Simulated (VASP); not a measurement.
Runs of VASP 6.6.1 on CrO2. The structure is tetragonal, space group P4_2/mnm (No. 136). The conventional cell has a = 4.421 Å, b = 4.421 Å, c = 2.917 Å, α = 90.00°, β = 90.00°, γ = 90.00°. Cr (site symmetry mmm) has 6 O at 1.88 to 1.92 Å within 2.5 Å. Within 2.5 Å of O (site symmetry m2m) lie 3 Cr at 1.88 to 1.92 Å and 1 O at 2.49 Å. 

| task | level | potentials or basis | spin | cell | cutoff (eV) | gap on the mesh (eV) | pressure (GPa) | moment (μB) | largest force (eV/Å) |
| --- | --- | --- | --- | --- | --- | --- | --- | --- | --- |
| single point | PBE | VASP PAW PBE potentials, release 64 (Cr_pv, O) | collinear, ferrimagnetic start | as given | 520 | none | 1.3 | 2.59 | 0.27 |
| single point | PBE | VASP PAW PBE potentials, release 64 (Cr_pv, O) | collinear, ferromagnetic start | as given | 520 | none | (a) | 4.00 | 0.26 |
| single point | PBEsol | VASP PAW PBE potentials, release 64 (Cr_sv, O) | collinear, ferromagnetic start | as given | 700 | none | -7.2 | 4.00 | 0.34 |
| relaxation of cell and atoms | PBEsol | VASP PAW PBE potentials, release 64 (Cr_pv, O) | collinear, ferromagnetic start | relaxed to 20 GPa | 600 | none | 20.1 | 4.00 | - |

Alike in all rows: k mesh 6 × 6 × 9; smearing fermi-dirac 0.05 eV.

**Question.** Estimate the missing entries.

**Answer.** (a) 3.0.

Caveats: semilocal functionals often make such compounds metallic where correlation or magnetic order opens a gap, which also shifts bond lengths; the run started ferromagnetic, and an antiferromagnetic order may lie lower in energy (at least some runs); the PAW data sets were made with another functional, which shifts forces and pressure a little (at least some runs); the stress differs along the axes, from -4 to 4 GPa (at least some runs); the cell stands under pressure (at least some runs); the cell stands under tension (at least some runs); the cell is relaxed towards a set pressure, so the run minimises the enthalpy, not the energy (at least some runs).

A gap of «none» marks levels without a gap at the run's occupations.

The runs don't all hold the same shells in valence.

Wall time of the runs with 6 atoms in the input: PBE single point (2 runs), 1.9 to 5.1 min each on one MPI rank of Intel Xeon 6975P-C (Granite Rapids); PBEsol single point, 6 min on one MPI rank of Intel Xeon Platinum 8559C (Emerald Rapids); PBEsol cell relaxation, 29 min on one MPI rank of virtual AMD Turin. Launch command: `mpirun -np 1 vasp_std > vasp.out`. Each time covers all that its run computed. The hosts were shared with other jobs, which can slow a run.
